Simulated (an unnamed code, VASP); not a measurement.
**Si2Mo: VASP beside the unnamed code**

```
Si Mo
1.0
    -1.60842    1.60842    3.93651
     1.60842   -1.60842    3.93651
     1.60842    1.60842   -3.93651
Si Mo
2 1
Direct
  0.33510 0.33510 0.00000
  0.66490 0.66490 0.00000
  0.00000 0.00000 0.00000
```

Alike in both runs: functional PBE; k mesh 18 × 18 × 18; occupations gaussian, width 0.1 eV; no spin polarisation.

The unnamed code relaxed the structure, and its values are those at the end. VASP's run is a single point on that final structure, the one shown.

```csv
,VASP,unnamed code
version,VASP 6.6.1,unnamed code
potentials or method,"VASP PAW PBE potentials, release 64 (Si, Mo_sv)","scalar-relativistic, plane waves, PAW"
plane-wave cutoff (eV),520,420
valence electrons in the cell,22,22
```

VASP gave:

```
gap on the k mesh at the Fermi level (eV) : none
pressure (GPa)                            : 0.2
```

Problem. What did the unnamed code give for the same quantities?

Solution. gap on the k mesh at the Fermi level (eV): none; pressure (GPa): 0.0.

A gap of «none» marks a metal or a gap that the smearing closes. With one functional, cell and mesh, what is left measures potentials, basis and numerics.

How long it took:

|  | VASP | unnamed code |
| --- | --- | --- |
| wall time | not given | 68 s |
| run on | 1 core | 1 thread |
| processor | Intel Xeon 6975P-C (Granite Rapids) | Arm Neoverse V2 |
| launch command | `mpirun -np 1 vasp_std > vasp.out` | `dft run input.yaml --threads 1 --pin off --max-ram 2560MiB --backend cpu --events-out ev --progress --plain --runs-dir out` |

Each time is that of a single run on a shared host, so it is rough. The unnamed code's time covers its whole relaxation, of 5 steps. The unnamed code was a development build.
